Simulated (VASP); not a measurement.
Wanted: the native input for a VASP 6.6.1 run.

| Item | Value |
| --- | --- |
| Task | single point |
| Functional | PBE-based screened hybrid with 35 % exact exchange |
| Potentials or basis | VASP PAW PBE potentials, release 64 (Pb_d, Se) |
| Cutoff | 520 eV |
| k mesh | 4 × 4 × 1 |
| Occupations | gaussian, width 0.05 eV |
| Spin | no spin polarisation |
| Dipole correction | no |
| Grid for exact exchange (PRECFOCK) | Normal |
| Share of exact exchange | 0.35 |
| Further INCAR settings | ALGO = Normal; EDIFF = 1e-07; NBANDS = 28 |
| Screening parameter | 0.20787 1/Å |

System: PbSe, a slab with vacuum.

```xyz
4
Lattice="4.4090 0.0050 -0.0083 -0.0053 4.4052 0.0020 -2.2244 -2.1998 12.0463" Properties=species:S:1:pos:R:3 pbc="T T T"
Pb   -0.0566    0.0336    4.6506
Pb    2.1613    2.2355    7.4015
Se    2.1416    2.2428    4.5749
Se   -0.0513    0.0372    7.4771
```

These files were run (other wordings do the same):

POSCAR

```
PbSe
1.0
    4.4090481499      0.0050402805     -0.0082826192
   -0.0052571138      4.4052091211      0.0019640753
   -2.2244097933     -2.1998384102     12.0462632283
Pb Se
2 2
Direct
    0.1822088175      0.2002484073      0.3861527877
    0.8013593723      0.8135947986      0.6148422371
    0.6783450598      0.6981839882      0.3801265377
    0.3019787504      0.3181278059      0.6208564374
```

INCAR.step1

```
SYSTEM = PbSe
ALGO = Normal ; EDIFF = 1E-5
ENCUT = 520 ; GGA = PE
ISIF = 2 ; ISMEAR = 0
LASPH = .True. ; LCHARG = .False.
LREAL = .False. ; LWAVE = .True.
NBANDS = 28 ; NELM = 80
PREC = Accurate ; SIGMA = 0.05
```

INCAR.step2

```
SYSTEM = PbSe
AEXX = 0.35 ; ALGO = Normal
EDIFF = 1E-7 ; ENCUT = 520
GGA = PE ; HFSCREEN = 0.20787
ISIF = 2 ; ISMEAR = 0
ISTART = 1 ; LASPH = .True.
LCHARG = .False. ; LHFCALC = .True.
LREAL = .False. ; LWAVE = .False.
NBANDS = 28 ; NELM = 80
PREC = Accurate ; PRECFOCK = Normal
SIGMA = 0.05
```

KPOINTS

```
k-points
0
Gamma
  4 4 1
  0 0 0
```

Potentials or basis: VASP PAW PBE potentials, release 64 (Pb_d, Se).

Run with:

```sh
$ cat potpaw_PBE.64/Pb_d/POTCAR potpaw_PBE.64/Se/POTCAR > POTCAR
$ cp INCAR.step1 INCAR
$ mpirun -np 1 vasp_std > vasp.out
$ cp INCAR.step2 INCAR
$ mpirun -np 1 vasp_std > vasp.out
```

Results of the run:

The largest force is 0.350 eV/Å. The band gap on the k mesh is 2.40 eV (least direct gap 2.41 eV).

Caveat: there is no dipole correction, which matters where the two faces differ; the PAW data sets were made with another functional, which shifts forces and pressure a little; spin-orbit coupling is left out, which moves the levels of the heavy elements.

Wall time 2.3 h on 1 thread of Oxide Virtual Turin-like Processor (shared host), peak memory 0.51 GiB.
